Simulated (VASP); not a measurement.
Runs of VASP 6.6.1 on Au. The structure is that of space group Fm-3m (No. 225), or close to it. The cells are those of the table. 

```csv
cell,gap on the mesh (eV),pressure (GPa)
"a = 2.934 Å, angles 60.0°, 1 atom",none,-2.2
"a = 2.897 Å, angles 60.0°, 1 atom",none,3.8
"a = 2.859 Å, angles 60.0°, 1 atom",none,11.5
"a = 2.916 Å, angles 60.0°, 1 atom",none,(a)
```

Alike in all rows: task single point; level r2SCAN; potentials or basis VASP PAW PBE potentials, release 64 (Au); no spin polarisation; k mesh 12 × 12 × 12; cutoff (eV) 550; smearing methfessel-paxton 0.1 eV.

Q: Fill in the values left out.

A: (a) 0.6.

Caveats: the PAW data sets were made with another functional, which shifts forces and pressure a little; spin-orbit coupling is left out, which moves the levels of the heavy elements; the cell stands under pressure (at least some runs).

A k mesh can miss the band edges, and the runs leave out spin-orbit coupling on Au.

A gap of «none» marks levels without a gap at the run's occupations.

Run times: 4 timed runs behind this (r2SCAN single point) needed 37 to 79 s of wall time each, on one MPI rank of AMD EPYC (Zen 3) or Intel Xeon 8481C. Launch command: `mpirun -np 1 vasp_std > vasp.out`. The hosts were shared, so the times are rough.
